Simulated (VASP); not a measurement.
# CuF3 (Pm-3m) in VASP: single point with PBE+U

Aim: the single point of CuF3 with PBE+U.

Program: VASP 6.6.1. These are calculated values, not measurements. Logs are shortened: lines on timing, memory, paths and dates and some standing lists are left out, and cuts for length are marked.

## 1. The cell of the first run

The structure is cubic, space group Pm-3m (No. 221). The conventional cell has a = 3.647 Å, b = 3.647 Å, c = 3.647 Å, α = 90.00°, β = 90.00°, γ = 90.00°. Within 2.4 Å of Cu (site symmetry m-3m) lie 6 F at 1.82 Å. Within 2.4 Å of F (site symmetry 4/mmm) lie 2 Cu at 1.82 Å.

## 2. Single point, PBE+U, collinear spin

The input, POSCAR:

```
CuF3
1.0
    3.6466980900      0.0000000000      0.0000000000
    0.0000000000      3.6466980900      0.0000000000
    0.0000000000      0.0000000000      3.6466980900
Cu F
1 3
Direct
    0.0000000000      0.0000000000      0.0000000000
    0.5000000000      0.0000000000      0.0000000000
    0.0000000000      0.5000000000      0.0000000000
    0.0000000000      0.0000000000      0.5000000000
```

The input, INCAR.step1:

```
PREC = Accurate ; ENCUT = 520
EDIFF = 1E-6 ; ISMEAR = 0
SIGMA = 0.0148 ; LREAL = F
LASPH = T ; NELM = 200
ALGO = Normal ; ISIF = 2
LWAVE = F ; LCHARG = T
ISPIN = 2 ; MAGMOM = 2 0 0 0
LMAXMIX = 4 ; LDAU = T
LDAUTYPE = 2 ; LDAUL = 2 -1
LDAUU = 1.98 0 ; LDAUJ = 0 0
LDAUPRINT = 1 ; GGA = PE
NBANDS = 28 ; GGA_COMPAT = F
NEDOS = 2001 ; LORBIT = 11
```

The input, KPOINTS.step1:

```
regular mesh
0
Gamma
  7 7 7
```

The input, INCAR.step2:

```
PREC = Accurate ; ENCUT = 520
EDIFF = 1E-6 ; ISMEAR = -5
SIGMA = 0.0148 ; LREAL = F
LASPH = T ; NELM = 200
ALGO = Normal ; ISIF = 2
LWAVE = F ; LCHARG = F
ISPIN = 2 ; MAGMOM = 2 0 0 0
LORBIT = 11 ; LMAXMIX = 4
LDAU = T ; LDAUTYPE = 2
LDAUL = 2 -1 ; LDAUU = 1.98 0
LDAUJ = 0 0 ; LDAUPRINT = 1
GGA = PE ; NBANDS = 28
NEDOS = 2001 ; ICHARG = 11
GGA_COMPAT = F
```

The input, KPOINTS.step2:

```
regular mesh
0
Gamma
  11 11 11
```

Potentials or basis: VASP PAW PBE potentials, release 64 (Cu, F).

Command:

```bash
$ cat potpaw_PBE.64/Cu/POTCAR potpaw_PBE.64/F/POTCAR > POTCAR
$ cp INCAR.step1 INCAR
$ cp KPOINTS.step1 KPOINTS
$ mpirun -np 1 vasp_std > vasp.out
$ cp INCAR.step2 INCAR
$ cp KPOINTS.step2 KPOINTS
$ mpirun -np 1 vasp_std > vasp.out
```

OUTCAR:

```text
PREC = Accurate
   ENCUT = 520
   EDIFF = 1E-6
   ISMEAR = -5
   LREAL = F
   LASPH = T
   NELM = 200
   ISIF = 2
   ISPIN = 2
   LORBIT = 11
   GGA = PE
   ICHARG = 11

 ion  position               nearest neighbor table
   1  0.000  0.000  0.000-   2 1.82   3 1.82   4 1.82   4 1.82   3 1.82   2 1.82
   2  0.500  0.000  0.000-   1 1.82   1 1.82
   3  0.000  0.500  0.000-   1 1.82   1 1.82
   4  0.000  0.000  0.500-   1 1.82   1 1.82

  LATTYP: Found a simple cubic cell.
 ALAT       =     3.6466980900

  Lattice vectors:

 A1 = (   3.6466980900,   0.0000000000,   0.0000000000)
 A2 = (   0.0000000000,   3.6466980900,   0.0000000000)
 A3 = (   0.0000000000,   0.0000000000,   3.6466980900)

Analysis of symmetry for initial positions (statically):
=====================================================================
 Subroutine PRICEL returns:
 Original cell was already a primitive cell.

 Routine SETGRP: Setting up the symmetry group for a
 simple cubic supercell.

 Subroutine GETGRP returns: Found 48 space group operations
 (whereof 48 operations were pure point group operations)
 out of a pool of 48 trial point group operations.

The static configuration has the point symmetry O_h .

Analysis of symmetry for dynamics (positions and initial velocities):
=====================================================================
 Subroutine PRICEL returns:
 Original cell was already a primitive cell.

 Routine SETGRP: Setting up the symmetry group for a
 simple cubic supercell.

 Subroutine GETGRP returns: Found 48 space group operations
 (whereof 48 operations were pure point group operations)
 out of a pool of 48 trial point group operations.

The dynamic configuration has the point symmetry O_h .

Analysis of structural, dynamic, and magnetic symmetry:
=====================================================================
 Subroutine PRICEL returns:
 Original cell was already a primitive cell.

 Routine SETGRP: Setting up the symmetry group for a
 simple cubic supercell.

 Subroutine GETGRP returns: Found 48 space group operations
 (whereof 48 operations were pure point group operations)
 out of a pool of 48 trial point group operations.

The overall configuration has the point symmetry O_h .

 Subroutine INISYM returns: Found 48 space group operations
 (whereof 48 operations are pure point group operations),
 and found     1 'primitive' translations

----------------------------------------------------------------------------------------

                                     Primitive cell

  volume of cell :      48.4953

  direct lattice vectors                    reciprocal lattice vectors
     3.646698090  0.000000000  0.000000000     0.274220672  0.000000000  0.000000000
     0.000000000  3.646698090  0.000000000     0.000000000  0.274220672  0.000000000
     0.000000000  0.000000000  3.646698090     0.000000000  0.000000000  0.274220672

  length of vectors
     3.646698090  3.646698090  3.646698090     0.274220672  0.274220672  0.274220672

  position of ions in fractional coordinates (direct lattice)
     0.000000000  0.000000000  0.000000000
     0.500000000  0.000000000  0.000000000
     0.000000000  0.500000000  0.000000000
     0.000000000  0.000000000  0.500000000

  ion indices of the primitive-cell ions
   primitive index   ion index
                 1           1
                 2           2
                 3           3
                 4           4

----------------------------------------------------------------------------------------

 KPOINTS: regular mesh

Automatic generation of k-mesh.
 Grid dimensions read from file:
 generate k-points for:   11   11   11

 Generating k-lattice:

  Cartesian coordinates                     Fractional coordinates (reciprocal lattice)
     0.024929152  0.000000000  0.000000000     0.090909091  0.000000000  0.000000000
     0.000000000  0.024929152  0.000000000     0.000000000  0.090909091  0.000000000
     0.000000000  0.000000000  0.024929152     0.000000000  0.000000000  0.090909091

  Length of vectors
     0.024929152  0.024929152  0.024929152

  Shift w.r.t. Gamma in fractional coordinates (k-lattice)
     0.000000000  0.000000000  0.000000000

 TETIRR: Found    651 inequivalent tetrahedra from     7986

 Subroutine IBZKPT returns following result:
 ===========================================

 Found     56 irreducible k-points:

 Following reciprocal coordinates:
            Coordinates               Weight
  0.000000  0.000000  0.000000      1.000000
  0.090909  0.000000  0.000000      6.000000
  0.181818  0.000000  0.000000      6.000000
  0.272727  0.000000  0.000000      6.000000
  0.363636  0.000000  0.000000      6.000000
  0.454545  0.000000  0.000000      6.000000
[... 16 lines left out ...]
  0.181818  0.090909  0.090909     24.000000
  0.272727  0.090909  0.090909     24.000000
 [... further k-points ...]
   k-points           NKPTS =     56   k-points in BZ     NKDIM =     56   number of bands    NBANDS=     28
   number of dos      NEDOS =   2001   number of ions     NIONS =      4
   total plane-waves  NPLWV =  21952
   dimension x,y,z NGX =    28 NGY =   28 NGZ =   28
   dimension x,y,z NGXF=    56 NGYF=   56 NGZF=   56
   ions per type =               1   3
   NGX,Y,Z   is equivalent  to a cutoff of  12.76, 12.76, 12.76 a.u.
   NGXF,Y,Z  is equivalent  to a cutoff of  25.53, 25.53, 25.53 a.u.
 SYSTEM =  unknown system
   PREC   = accura    normal or accurate (medium, high low for compatibility)
   ISTART =      0    job   : 0-new  1-cont  2-samecut
   ICHARG =     11    charge: 1-file 2-atom 10-const
   ISPIN  =      2    spin polarized calculation?
   LNONCOLLINEAR =      F non collinear calculations
   LSORBIT =      F    spin-orbit coupling
   LASPH  =      T    aspherical Exc in radial PAW
   ENCUT  =  520.0 eV  38.22 Ry    6.18 a.u.   6.78  6.78  6.78*2*pi/ulx,y,z
   NELM   =    200;   NELMIN=  2; NELMDL=  0     # of ELM steps
   EDIFF  = 0.1E-05   stopping-criterion for ELM
   LREAL  =      F    real-space projection
   EDIFFG = 0.1E-04   stopping-criterion for IOM
   NSW    =      0    number of steps for IOM
   IBRION =     -1    ionic relax: 0-MD 1-quasi-New 2-CG
   NFREE  =      0    steps in history (QN), initial steepest desc. (CG)
   ISIF   =      2    stress and relaxation
   ISYM   =      2    0-nonsym 1-usesym 2-fastsym
   POTIM  = 0.5000    time-step for ionic-motion
   TEBEG  =    0.0;   TEEND  =   0.0 temperature during run
   PSTRESS=    0.0 pullay stress
   NELECT =      32.0000    total number of electrons
   NUPDOWN=      -1.0000    fix difference up-down
   EMIN   =  10.00;   EMAX   =-10.00  energy-range for DOS
   EFERMI =   0.00;   METHOD = LEGACY
   ISMEAR =    -5;   SIGMA  =   0.01  broadening in eV -4-tet -1-fermi 0-gaus
   EFERMI_NEDOS =   21; number of points for ismear=-14 and -15
   IALGO  =     38    algorithm
   IMIX   =      4    mixing-type and parameters
     AMIX     =   0.40;   BMIX     =  1.00
     AMIX_MAG =   1.60;   BMIX_MAG =  1.00
  volume/ion in A,a.u.               =      12.12        81.82
  Fermi-wavevector in a.u.,A,eV,Ry     =   1.425252  2.693336 27.638106  2.031343
  Thomas-Fermi vector in A             =   2.545656
   LORBIT       =     11    0 simple, 1 ext, 2 COOP (PROOUT), +10 PAW based schemes
 LDA+U is selected, type is set to LDAUTYPE =  2
   angular momentum for each species LDAUL =     2   -1
   U (eV)           for each species LDAUU =   2.0  0.0
   J (eV)           for each species LDAUJ =   0.0  0.0
   GGA     = PE    functional components
   LHFCALC =     F    Hartree Fock is set to
   AEXX    =    0.0000 exact exchange contribution
   IVDW    =     0    specifies the selected vdW correction
   LEPSILON=     F    determine dielectric tensor
   LRPA    =     F    only Hartree local field effects (RPA)
 spin polarized calculation
 Fermi weights with tetrahedron method with Bloechl corrections
  energy-cutoff  :      520.00
  volume of cell :       48.50
 maximum number of plane-waves:      1334
 NGX is ok and might be reduce to    28

atom =   1  type =  1  l = 2

 onsite density matrix

spin component  1

  0.9873 -0.0000  0.0000  0.0000 -0.0000
 -0.0000  0.9873 -0.0000  0.0000  0.0000
  0.0000 -0.0000  0.7727 -0.0000 -0.0000
  0.0000  0.0000 -0.0000  0.9873  0.0000
 -0.0000  0.0000 -0.0000  0.0000  0.7727

spin component  2

  0.9873 -0.0000  0.0000  0.0000 -0.0000
 -0.0000  0.9873 -0.0000  0.0000  0.0000
  0.0000 -0.0000  0.7715 -0.0000 -0.0000
  0.0000  0.0000 -0.0000  0.9873  0.0000
 -0.0000  0.0000 -0.0000  0.0000  0.7715

 occupancies and eigenvectors

  o =  0.7715  v =  0.0000  0.0000  0.0000  0.0000  0.0000  0.0000 -0.0000  1.0000  0.0000 -0.0000      0.0000  0.0000  0.0000  0.0000  0.0000  0.0000  0.0000  0.0000  0.0000  0.0000
  o =  0.7715  v =  0.0000  0.0000  0.0000  0.0000  0.0000  0.0000  0.0000  0.0000  0.0000  1.0000      0.0000  0.0000  0.0000  0.0000  0.0000  0.0000  0.0000  0.0000  0.0000  0.0000
  o =  0.7727  v =  0.0000  0.0000  1.0000 -0.0000  0.0000  0.0000  0.0000  0.0000  0.0000  0.0000      0.0000  0.0000  0.0000  0.0000  0.0000  0.0000  0.0000  0.0000  0.0000  0.0000
  o =  0.7727  v =  0.0000 -0.0000  0.0000 -0.0000 -1.0000  0.0000  0.0000  0.0000  0.0000  0.0000      0.0000  0.0000  0.0000  0.0000  0.0000  0.0000  0.0000  0.0000  0.0000  0.0000
  o =  0.9873  v =  0.0000  0.0000  0.0000  0.0000  0.0000  1.0000  0.0000  0.0000  0.0000  0.0000      0.0000  0.0000  0.0000  0.0000  0.0000  0.0000  0.0000  0.0000  0.0000  0.0000
  o =  0.9873  v =  0.0000  0.0000  0.0000  0.0000  0.0000  0.0000  0.3482  0.0000  0.9374 -0.0000      0.0000  0.0000  0.0000  0.0000  0.0000  0.0000  0.0000  0.0000  0.0000  0.0000
  o =  0.9873  v =  0.0000  0.0000  0.0000  0.0000  0.0000  0.0000  0.9374  0.0000 -0.3482 -0.0000      0.0000  0.0000  0.0000  0.0000  0.0000  0.0000  0.0000  0.0000  0.0000  0.0000
  o =  0.9873  v =  1.0000  0.0000  0.0000  0.0000  0.0000  0.0000  0.0000  0.0000  0.0000  0.0000      0.0000  0.0000  0.0000  0.0000  0.0000  0.0000  0.0000  0.0000  0.0000  0.0000
  o =  0.9873  v =  0.0000 -0.8366  0.0000  0.5479  0.0000  0.0000  0.0000  0.0000  0.0000  0.0000      0.0000  0.0000  0.0000  0.0000  0.0000  0.0000  0.0000  0.0000  0.0000  0.0000
  o =  0.9873  v =  0.0000 -0.5479  0.0000 -0.8366  0.0000  0.0000  0.0000  0.0000  0.0000  0.0000      0.0000  0.0000  0.0000  0.0000  0.0000  0.0000  0.0000  0.0000  0.0000  0.0000

 number of electron      32.0000002 magnetization       0.0033436

 Free energy of the ion-electron system (eV)
  ---------------------------------------------------
  ext. energy  EPLUGINS =         0.00000000
  ---------------------------------------------------
  free energy    TOTEN  =       -13.32195170 eV

  energy without entropy =      -13.32195170  energy(sigma->0) =      -13.32195170

 E-fermi :  -1.2767     XC(G=0):  -9.3755

 val. band max:       -1.2867859215   @ k =   0.2727   0.1818   0.0000
 cond. band min:      -1.2785597916   @ k =   0.2727   0.1818   0.0909
 fundamental gap:      0.0082261299
 Fermi energy:        -1.2766729864

 spin component 1

 k-point     1 :       0.0000    0.0000    0.0000
  band No.  band energies     occupation
      1     -23.7146      1.00000
      2     -22.5604      1.00000
      3     -22.5604      1.00000
      4      -6.1980      1.00000
      5      -6.1980      1.00000
      6      -6.1980      1.00000
[... 1481 lines left out ...]
     27      20.1642      0.00000
     28      22.9046      0.00000

 [... further k-points ...]

------------------------ aborting loop because EDIFF is reached ----------------------------------------

  FORCE on cell =-STRESS in cart. coord.  units (eV):
  Direction    XX          YY          ZZ          XY          YZ          ZX
  --------------------------------------------------------------------------------------
  -------------------------------------------------------------------------------------
  Total        3.9069264      3.9069264      3.9069264     -0.0000000      0.0000000      0.0000000
  in kB      129.0762622    129.0762622    129.0762622     -0.0000000      0.0000000      0.0000000
  external PRESSURE =     129.0762622 kB  Pullay stress =       0.0000000 kB

 VOLUME and BASIS-vectors are now :
 -----------------------------------------------------------------------------
  energy-cutoff  :      520.00
  volume of cell :       48.50
      direct lattice vectors                 reciprocal lattice vectors
     3.646698090  0.000000000  0.000000000     0.274220672  0.000000000  0.000000000
     0.000000000  3.646698090  0.000000000     0.000000000  0.274220672  0.000000000
     0.000000000  0.000000000  3.646698090     0.000000000  0.000000000  0.274220672

 POSITION                                       TOTAL-FORCE (eV/Angst)
 -----------------------------------------------------------------------------------
      0.00000      0.00000      0.00000         0.000000      0.000000      0.000000
      1.82335      0.00000      0.00000         0.000000      0.000000      0.000000
      0.00000      1.82335      0.00000         0.000000      0.000000      0.000000
      0.00000      0.00000      1.82335         0.000000      0.000000      0.000000
 -----------------------------------------------------------------------------------
    total drift:                               -0.000000      0.000000     -0.000000

  FREE ENERGIE OF THE ION-ELECTRON SYSTEM (eV)
  ---------------------------------------------------
  free  energy   TOTEN  =       -13.3219516990 eV

  energy  without entropy=      -13.3219516990  energy(sigma->0) =      -13.32195170

 total charge

# of ion       s       p       d       tot
------------------------------------------
    1        0.380   0.566   8.987   9.933
    2        1.744   4.338   0.000   6.082
    3        1.744   4.338   0.000   6.082
    4        1.744   4.338   0.000   6.082
--------------------------------------------------
tot          5.612  13.580   8.987  28.179

 magnetization (x)

# of ion       s       p       d       tot
------------------------------------------
    1        0.000   0.000   0.002   0.002
    2        0.000   0.000   0.000   0.000
    3        0.000   0.000   0.000   0.000
    4        0.000   0.000   0.000   0.000
--------------------------------------------------
tot          0.000   0.001   0.002   0.003
```

Run time: 3.9 min. Hardware: 1 thread of Intel Xeon (Emerald Rapids), shared host; peak memory 0.24 GiB.

What came out:

```
Net moment                                            : 0.00 μB per cell
Valence electrons inside the program's atomic spheres : Cu 9.93; F 6.08
```

Eigenvalues of the final occupation matrices:
```csv
site,spin,trace,eigenvalues
site 1 d,1,4.51,0.77 0.77 0.99 0.99 0.99
site 1 d,2,4.50,0.77 0.77 0.99 0.99 0.99
```
